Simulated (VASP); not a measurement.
A run of VASP 6.6.1 is set up as follows.

Contents of INCAR:

```
  PREC = Accurate
  ENCUT = 500
  EDIFF = 1E-6
  ISMEAR = 0
  SIGMA = 0.02
  LREAL = False
  LASPH = True
  NELM = 120
  ALGO = Normal
  ISIF = 2
  LWAVE = False
  LCHARG = False
  GGA = PS
  IVDW = 12
  NBANDS = 86
  GGA_COMPAT = False
```

KPOINTS

```
Automatic mesh
0
Gamma
  2 2 2
```

File POSCAR:

```
HgTe
1.0
   -6.0912060000      6.0912060000      3.1188200000
    6.0912060000     -6.0912060000      3.1188200000
    6.0912060000      6.0912060000     -3.1188200000
Hg Te
8 8
Direct
    0.1250000000      0.3750000000      0.2500000000
    0.1250000000      0.3750000000      0.7500000000
    0.1250000000      0.8750000000      0.2500000000
    0.1250000000      0.8750000000      0.7500000000
    0.6250000000      0.3750000000      0.2500000000
    0.6250000000      0.3750000000      0.7500000000
    0.6250000000      0.8750000000      0.2500000000
    0.6250000000      0.8750000000      0.7500000000
    0.0000000000      0.0000000000      0.0000000000
    0.0000000000      0.0000000000      0.5000000000
    0.0000000000      0.5000000000      0.0000000000
    0.0000000000      0.5000000000      0.5000000000
    0.5000000000      0.0000000000      0.0000000000
    0.5000000000      0.0000000000      0.5000000000
    0.5000000000      0.5000000000      0.0000000000
    0.5000000000      0.5000000000      0.5000000000
```

Potentials or basis: VASP PAW PBE potentials, release 64 (Hg, Te).

Launch:

```console
$ cat potpaw_PBE.64/Hg/POTCAR potpaw_PBE.64/Te/POTCAR > POTCAR
$ mpirun -np 1 vasp_std > vasp.out
```

Q: What does it give for the dispersion energy per atom?

A: -0.406 eV.

Q: What does it give for the pressure?

A: -5.6 GPa.

Q: What does it give for the band gap on the k mesh?

A: Zero (bands 72 and 73 overlap by 1.05 eV).

Stress tensor (GPa, compression positive):
```
-9.72  0.00  0.00
 0.00 -9.72  0.00
 0.00  0.00  2.52
```

Caveat: the k points lie up to 0.57 Å⁻¹ apart, too coarse for converged energies and pressures of a metal; three body term missing; the PAW data sets were made with another functional, which shifts forces and pressure a little; spin-orbit coupling is left out, which moves the levels of the heavy elements.

Timing: the PBEsol+D3(BJ) single point behind this (16 atoms in its input) took 9.5 min (wall time) on one MPI rank of Intel Xeon 8259CL. The host was shared with other jobs, which can slow a run.
